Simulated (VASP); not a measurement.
# Al15N16 (a cell with a defect) in VASP: relaxation of the atoms with PBE

Aim: the relaxation of the atoms of Al15N16 (a cell with a defect) with PBE.

Program: VASP 6.6.1. These are calculated values, not measurements. Logs are shortened: lines on timing, memory, paths and dates and some standing lists are left out, and cuts for length are marked.

**1. The cell of the first run**

The cell holds a defect, 31 atoms: a = 6.260 Å, b = 6.260 Å, c = 10.036 Å, α = 90.00°, β = 90.00°, γ = 120.00°.

**2. Relaxation of the atoms, PBE**

Contents of INCAR:

```
SYSTEM = Al15N16
ALGO = Normal ; EDIFF = 1E-7
EDIFFG = -0.03 ; ENCUT = 520
GGA = PE ; GGA_COMPAT = .FALSE.
IBRION = 2 ; ISIF = 2
ISMEAR = -1 ; LASPH = .TRUE.
LCHARG = .FALSE. ; LREAL = Auto
LWAVE = .FALSE. ; NELECT = 126.0
NELM = 120 ; NELMIN = 4
NSW = 100 ; PREC = Accurate
SIGMA = 0.01
```

Contents of KPOINTS:

```
Automatic mesh
0
Gamma
  1 1 1
  0.25 0.25 0.25
```

Contents of POSCAR:

```
Al15N16
1.0
    6.2604124000      0.0000000600      0.0000000000
   -3.1302062500      5.4216761500      0.0000000000
    0.0000000000      0.0000000000     10.0361163400
Al N
15 16
Direct
    0.3333333300      0.1666666700      0.2496174300
    0.3333333300      0.1666666700      0.7496174300
    0.1666666700      0.3333333300      0.9996174300
    0.3333333300      0.6666666700      0.2496174300
    0.1666666700      0.8333333300      0.4996174300
    0.3333333300      0.6666666700      0.7496174300
    0.1666666700      0.8333333300      0.9996174300
    0.8333333300      0.1666666700      0.2496174300
    0.6666666700      0.3333333300      0.4996174300
    0.8333333300      0.1666666700      0.7496174300
    0.6666666700      0.3333333300      0.9996174300
    0.8333333300      0.6666666700      0.2496174300
    0.6666666700      0.8333333300      0.4996174300
    0.8333333300      0.6666666700      0.7496174300
    0.6666666700      0.8333333300      0.9996174300
    0.3333333300      0.1666666700      0.4403825700
    0.1666666700      0.3333333300      0.1903825700
    0.3333333300      0.1666666700      0.9403825700
    0.1666666700      0.3333333300      0.6903825700
    0.3333333300      0.6666666700      0.4403825700
    0.1666666700      0.8333333300      0.1903825700
    0.3333333300      0.6666666700      0.9403825700
    0.1666666700      0.8333333300      0.6903825700
    0.8333333300      0.1666666700      0.4403825700
    0.6666666700      0.3333333300      0.1903825700
    0.8333333300      0.1666666700      0.9403825700
    0.6666666700      0.3333333300      0.6903825700
    0.8333333300      0.6666666700      0.4403825700
    0.6666666700      0.8333333300      0.1903825700
    0.8333333300      0.6666666700      0.9403825700
    0.6666666700      0.8333333300      0.6903825700
```

Potentials or basis: VASP PAW PBE potentials, release 64 (Al, N).

Started as:

```bash
> cat potpaw_PBE.64/Al/POTCAR potpaw_PBE.64/N/POTCAR > POTCAR
> mpirun -np 1 vasp_std > vasp.out
```

OUTCAR:

```text
SYSTEM = Al15N16
   EDIFF = 1E-7
   EDIFFG = -0.03
   ENCUT = 520
   GGA = PE
   IBRION = 2
   ISIF = 2
   ISMEAR = -1
   LASPH = .TRUE.
   LREAL = Auto
   NELECT = 126.0
   NELM = 120
   NELMIN = 4
   NSW = 100
   PREC = Accurate

 ion  position               nearest neighbor table
   1  0.333  0.167  0.250-  17 1.90  25 1.90  21 1.90  16 1.91   3 3.09   9 3.09  11 3.09   5 3.09
                             7 3.09   8 3.13   8 3.13   4 3.13   4 3.13  12 3.13  12 3.13
   2  0.333  0.167  0.750-  19 1.90  27 1.90  23 1.90  18 1.91   3 3.09   9 3.09  11 3.09   5 3.09
                             7 3.09  10 3.13  10 3.13   6 3.13   6 3.13  14 3.13  14 3.13
   3  0.167  0.333  1.000-  18 1.90  26 1.90  22 1.90  17 1.91   1 3.09   2 3.09   8 3.09  10 3.09
                             4 3.09   6 3.09  11 3.13  11 3.13   7 3.13   7 3.13  15 3.13  15 3.13
   4  0.333  0.667  0.250-  21 1.90  29 1.90  17 1.90  20 1.91   5 3.09   7 3.09  13 3.09  15 3.09
                             3 3.09  12 3.13  12 3.13   1 3.13   1 3.13   8 3.13   8 3.13
   5  0.167  0.833  0.500-  20 1.90  28 1.90  16 1.90  23 1.91   4 3.09   6 3.09  12 3.09  14 3.09
                             1 3.09   2 3.09  13 3.13  13 3.13   9 3.13   9 3.13
   6  0.333  0.667  0.750-  23 1.90  31 1.90  19 1.90  22 1.91   5 3.09   7 3.09  13 3.09  15 3.09
                             3 3.09  14 3.13  14 3.13   2 3.13   2 3.13  10 3.13  10 3.13
   7  0.167  0.833  1.000-  22 1.90  30 1.90  18 1.90  21 1.91   4 3.09   6 3.09  12 3.09  14 3.09
                             1 3.09   2 3.09  15 3.13  15 3.13   3 3.13   3 3.13  11 3.13  11 3.13
   8  0.833  0.167  0.250-  25 1.90  17 1.90  29 1.90  24 1.91   9 3.09  11 3.09   3 3.09  13 3.09
                            15 3.09   1 3.13   1 3.13  12 3.13  12 3.13   4 3.13   4 3.13
   9  0.667  0.333  0.500-  24 1.90  16 1.90  28 1.90  27 1.91   8 3.09  10 3.09   1 3.09   2 3.09
[... 15 lines left out ...]
  18  0.333  0.167  0.940-   3 1.90  11 1.90   7 1.90   2 1.91
  19  0.167  0.333  0.690-   2 1.90  10 1.90   6 1.90
  20  0.333  0.667  0.440-   5 1.90  13 1.90   4 1.91
  21  0.167  0.833  0.190-   4 1.90  12 1.90   1 1.90   7 1.91
  22  0.333  0.667  0.940-   7 1.90  15 1.90   3 1.90   6 1.91
  23  0.167  0.833  0.690-   6 1.90  14 1.90   2 1.90   5 1.91
  24  0.833  0.167  0.440-   9 1.90  13 1.90   8 1.91
  25  0.667  0.333  0.190-   8 1.90   1 1.90  12 1.90  11 1.91
  26  0.833  0.167  0.940-  11 1.90   3 1.90  15 1.90  10 1.91
  27  0.667  0.333  0.690-  10 1.90   2 1.90  14 1.90   9 1.91
  28  0.833  0.667  0.440-  13 1.90   5 1.90   9 1.90  12 1.91
  29  0.667  0.833  0.190-  12 1.90   4 1.90   8 1.90  15 1.91
  30  0.833  0.667  0.940-  15 1.90   7 1.90  11 1.90  14 1.91
  31  0.667  0.833  0.690-  14 1.90   6 1.90  10 1.90  13 1.91

  LATTYP: Found a hexagonal cell.
 ALAT       =     6.2604124000
 C/A-ratio  =     1.6031078624

  Lattice vectors:

 A1 = (   6.2604124000,   0.0000000600,   0.0000000000)
 A2 = (  -3.1302062500,   5.4216761500,   0.0000000000)
 A3 = (   0.0000000000,   0.0000000000,  10.0361163400)

Analysis of symmetry for initial positions (statically):
=====================================================================
 Subroutine PRICEL returns:
 Original cell was already a primitive cell.

 Routine SETGRP: Setting up the symmetry group for a
 hexagonal supercell.

 Subroutine GETGRP returns: Found  6 space group operations
 (whereof  2 operations were pure point group operations)
 out of a pool of 24 trial point group operations.

The static configuration has the point symmetry C_1h.
 The point group associated with its full space group is C_3v.

Analysis of symmetry for dynamics (positions and initial velocities):
=====================================================================
 Subroutine PRICEL returns:
 Original cell was already a primitive cell.

 Routine SETGRP: Setting up the symmetry group for a
 hexagonal supercell.

 Subroutine GETGRP returns: Found  6 space group operations
 (whereof  2 operations were pure point group operations)
 out of a pool of 24 trial point group operations.

The dynamic configuration has the point symmetry C_1h.
 The point group associated with its full space group is C_3v.

 Subroutine INISYM returns: Found  6 space group operations
 (whereof  2 operations are pure point group operations),
 and found     1 'primitive' translations

----------------------------------------------------------------------------------------

                                     Primitive cell

  volume of cell :     340.6451
[... 92 lines left out ...]
     0.184444804  0.184444804  0.099640136

  Shift w.r.t. Gamma in fractional coordinates (k-lattice)
     0.250000000  0.250000000  0.250000000

 Subroutine IBZKPT returns following result:
 ===========================================

 Found      1 irreducible k-points:

 Following reciprocal coordinates:
            Coordinates               Weight
  0.250000  0.250000  0.250000     12.000000
   k-points           NKPTS =      1   k-points in BZ     NKDIM =      1   number of bands    NBANDS=     79
   number of dos      NEDOS =    301   number of ions     NIONS =     31
   total plane-waves  NPLWV = 184320
   dimension x,y,z NGX =    48 NGY =   48 NGZ =   80
   dimension x,y,z NGXF=    96 NGYF=   96 NGZF=  160
   ions per type =              15  16
   NGX,Y,Z   is equivalent  to a cutoff of  12.75, 12.75, 13.25 a.u.
   NGXF,Y,Z  is equivalent  to a cutoff of  25.49, 25.49, 26.50 a.u.
 SYSTEM =  Al15N16
   PREC   = accura    normal or accurate (medium, high low for compatibility)
   ISTART =      0    job   : 0-new  1-cont  2-samecut
   ICHARG =      2    charge: 1-file 2-atom 10-const
   ISPIN  =      1    spin polarized calculation?
   LNONCOLLINEAR =      F non collinear calculations
   LSORBIT =      F    spin-orbit coupling
   LASPH  =      T    aspherical Exc in radial PAW
   ENCUT  =  520.0 eV  38.22 Ry    6.18 a.u.  11.64 11.64 18.66*2*pi/ulx,y,z
   NELM   =    120;   NELMIN=  4; NELMDL= -5     # of ELM steps
   EDIFF  = 0.1E-06   stopping-criterion for ELM
   LREAL  =      T    real-space projection
   EDIFFG = -.3E-01   stopping-criterion for IOM
   NSW    =    100    number of steps for IOM
   IBRION =      2    ionic relax: 0-MD 1-quasi-New 2-CG
   NFREE  =      1    steps in history (QN), initial steepest desc. (CG)
   ISIF   =      2    stress and relaxation
   ISYM   =      2    0-nonsym 1-usesym 2-fastsym
   POTIM  = 0.5000    time-step for ionic-motion
   TEBEG  =    0.0;   TEEND  =   0.0 temperature during run
   PSTRESS=    0.0 pullay stress
   NELECT =     126.0000    total number of electrons
   NUPDOWN=      -1.0000    fix difference up-down
   EMIN   =  10.00;   EMAX   =-10.00  energy-range for DOS
   EFERMI =   0.00;   METHOD = LEGACY
   ISMEAR =    -1;   SIGMA  =   0.01  broadening in eV -4-tet -1-fermi 0-gaus
   EFERMI_NEDOS =   21; number of points for ismear=-14 and -15
   IALGO  =     38    algorithm
   IMIX   =      4    mixing-type and parameters
     AMIX     =   0.40;   BMIX     =  1.00
     AMIX_MAG =   1.60;   BMIX_MAG =  1.00
  volume/ion in A,a.u.               =      10.99        74.15
  Fermi-wavevector in a.u.,A,eV,Ry     =   1.175162  2.220734 18.789712  1.381005
  Thomas-Fermi vector in A             =   2.311547
   LORBIT       =      0    0 simple, 1 ext, 2 COOP (PROOUT), +10 PAW based schemes
   GGA     = PE    functional components
   LHFCALC =     F    Hartree Fock is set to
   AEXX    =    0.0000 exact exchange contribution
   IVDW    =     0    specifies the selected vdW correction
   LEPSILON=     F    determine dielectric tensor
   LRPA    =     F    only Hartree local field effects (RPA)
 conjugate gradient relaxation of ions
 non-spin polarized calculation
  energy-cutoff  :      520.00
  volume of cell :      340.65
 maximum number of plane-waves:      9150
 NGX is ok and might be reduce to    48

--------------------------------------- Ionic step        1  -------------------------------------------

 number of electron     125.9999982 magnetization

 Free energy of the ion-electron system (eV)
  ---------------------------------------------------
  ext. energy  EPLUGINS =         0.00000000
  ---------------------------------------------------
  free energy    TOTEN  =      -221.30803006 eV

  energy without entropy =     -221.30170111  energy(sigma->0) =     -221.30486558

------------------------ aborting loop because EDIFF is reached ----------------------------------------

  FORCE on cell =-STRESS in cart. coord.  units (eV):
  Direction    XX          YY          ZZ          XY          YZ          ZX
  --------------------------------------------------------------------------------------
  -------------------------------------------------------------------------------------
  Total        3.4082836      3.4082836     12.3115204      0.0000000     -0.0000000      0.0000000
  in kB       16.0303904     16.0303904     57.9055335      0.0000000     -0.0000000      0.0000000
  external PRESSURE =      29.9887714 kB  Pullay stress =       0.0000000 kB
[... 176 lines left out ...]
  FREE ENERGIE OF THE ION-ELECTRON SYSTEM (eV)
  ---------------------------------------------------
  free  energy   TOTEN  =      -221.7606080263 eV

  energy  without entropy=     -221.7555178040  energy(sigma->0) =     -221.75806292

[... ionic steps 4 to 9 ...]

--------------------------------------- Ionic step       10  -------------------------------------------

 number of electron     125.9999995 magnetization

------------------------ aborting loop because EDIFF is reached ----------------------------------------
[... 125 lines left out ...]
--------------------------------------- Ionic step       12  -------------------------------------------

 number of electron     125.9999994 magnetization

 Free energy of the ion-electron system (eV)
  ---------------------------------------------------
  ext. energy  EPLUGINS =         0.00000000
  ---------------------------------------------------
  free energy    TOTEN  =      -222.00386759 eV

  energy without entropy =     -222.00182343  energy(sigma->0) =     -222.00284551

 E-fermi :   6.0964     XC(G=0): -10.6691

 val. band max:        6.0493399330   @ k =   0.2500   0.2500   0.2500
 cond. band min:       6.1434893133   @ k =   0.2500   0.2500   0.2500
 fundamental gap:      0.0941493803
 Fermi energy:         6.0964146231

 k-point     1 :       0.2500    0.2500    0.2500
  band No.  band energies     occupation
      1      -9.1852      2.00000
      2      -8.7334      2.00000
      3      -8.6092      2.00000
      4      -8.4840      2.00000
      5      -8.2424      2.00000
      6      -8.0919      2.00000
[... 67 lines left out ...]
     74      12.4569      0.00000
     75      12.5709      0.00000
 [bands above 75 left out]

------------------------ aborting loop because EDIFF is reached ----------------------------------------

  FORCE on cell =-STRESS in cart. coord.  units (eV):
  Direction    XX          YY          ZZ          XY          YZ          ZX
  --------------------------------------------------------------------------------------
  -------------------------------------------------------------------------------------
  Total        7.2504887      7.2504887     18.0034051      0.0000000      0.0000000      0.0000000
  in kB       34.1016709     34.1016709     84.6765257      0.0000000      0.0000000      0.0000000
  external PRESSURE =      50.9599558 kB  Pullay stress =       0.0000000 kB
[... 46 lines left out ...]
  FREE ENERGIE OF THE ION-ELECTRON SYSTEM (eV)
  ---------------------------------------------------
  free  energy   TOTEN  =      -222.0038675860 eV

  energy  without entropy=     -222.0018234255  energy(sigma->0) =     -222.00284551

 reached required accuracy - stopping structural energy minimisation
```

Run time: 24 min. Hardware: 1 thread of Oxide Virtual Turin-like, shared host; peak memory 0.44 GiB.

What came out:

```
Free energy                  : -222.0039 eV
Energy gained by relaxing    : 22.4 meV/atom
Ionic steps                  : 12
Largest force after relaxing : 0.027 eV/Å
```

Forces on the atoms (eV/Å):
```
Al   0.012 -0.007  0.007
Al   0.006 -0.003  0.005
Al   0.000  0.000 -0.003
Al   0.000  0.014  0.007
Al   0.021  0.012 -0.007
Al   0.000  0.007  0.005
Al  -0.005 -0.003 -0.005
Al  -0.012 -0.007  0.007
Al   0.000 -0.025 -0.007
Al  -0.006 -0.003  0.005
Al   0.000  0.006 -0.005
Al   0.000  0.000  0.015
Al  -0.021  0.012 -0.007
Al   0.000  0.000 -0.027
Al   0.005 -0.003 -0.005
N    0.001  0.000 -0.003
N    0.000  0.000 -0.010
N    0.003 -0.002  0.008
N    0.000  0.000  0.012
N    0.000  0.001 -0.003
N    0.001  0.001  0.011
N    0.000  0.004  0.008
N    0.003  0.001 -0.012
N   -0.001  0.000 -0.003
N    0.000 -0.001  0.011
N   -0.003 -0.002  0.008
N    0.000 -0.003 -0.012
N    0.000  0.000  0.013
N   -0.001  0.001  0.011
N    0.000  0.000 -0.009
N   -0.003  0.001 -0.012
```

The path:
| step | energy change (eV) | largest force (eV/Å) | pressure (GPa) |
| --- | --- | --- | --- |
| 1 | 0.0000 | 1.7960 | 3.00 |
| 2 | -0.4038 | 1.0457 | 4.26 |
| 3 | -0.4526 | 1.0071 | 3.87 |
| 4 | -0.6393 | 0.3383 | 4.55 |
| 5 | -0.6504 | 0.3737 | 4.77 |
| 6 | -0.6830 | 0.1945 | 4.96 |
| 7 | -0.6838 | 0.1455 | 4.93 |
| 8 | -0.6914 | 0.0885 | 5.03 |
| 9 | -0.6914 | 0.0965 | 5.03 |
| 10 | -0.6948 | 0.0498 | 5.08 |
| 11 | -0.6949 | 0.0504 | 5.09 |
| 12 | -0.6958 | 0.0266 | 5.10 |

Final structure:
```cif
data_structure
_symmetry_space_group_name_H-M 'P 1'
_symmetry_Int_Tables_number 1
_cell_length_a 6.2604
_cell_length_b 6.2604
_cell_length_c 10.0361
_cell_angle_alpha 90.000
_cell_angle_beta 90.000
_cell_angle_gamma 120.000
_cell_volume 340.65
loop_
_atom_site_label
_atom_site_type_symbol
_atom_site_fract_x
_atom_site_fract_y
_atom_site_fract_z
_atom_site_occupancy
Al1 Al 0.33311 0.16689 0.25106 1
Al2 Al 0.33162 0.16838 0.74749 1
Al3 Al 0.16667 0.33333 0.99629 1
Al4 Al 0.33311 0.66623 0.25106 1
Al5 Al 0.16367 0.83184 0.50264 1
Al6 Al 0.33162 0.66323 0.74749 1
Al7 Al 0.16726 0.83363 0.99965 1
Al8 Al 0.83377 0.16689 0.25106 1
Al9 Al 0.66816 0.33633 0.50264 1
Al10 Al 0.83677 0.16838 0.74749 1
Al11 Al 0.66637 0.33274 0.99965 1
Al12 Al 0.83333 0.66667 0.24970 1
Al13 Al 0.66816 0.83184 0.50264 1
Al14 Al 0.83333 0.66667 0.75133 1
Al15 Al 0.66637 0.83363 0.99965 1
N1 N 0.34869 0.15131 0.43588 1
N2 N 0.16667 0.33333 0.18844 1
N3 N 0.33457 0.16543 0.94019 1
N4 N 0.16667 0.33333 0.70515 1
N5 N 0.34869 0.69738 0.43588 1
N6 N 0.16505 0.83253 0.18781 1
N7 N 0.33457 0.66914 0.94019 1
N8 N 0.16536 0.83268 0.69189 1
N9 N 0.80262 0.15131 0.43588 1
N10 N 0.66747 0.33495 0.18781 1
N11 N 0.83086 0.16543 0.94019 1
N12 N 0.66732 0.33464 0.69189 1
N13 N 0.83333 0.66667 0.43956 1
N14 N 0.66747 0.83253 0.18781 1
N15 N 0.83333 0.66667 0.94007 1
N16 N 0.66732 0.83268 0.69189 1
```

Caveat: the k points lie up to 1.16 Å⁻¹ apart, too coarse for converged energies, forces and pressures; the cell carries a net charge on a neutralising background, which shifts energy and pressure; the cell is charged against a uniform background, so pressure and absolute levels hang on convention.
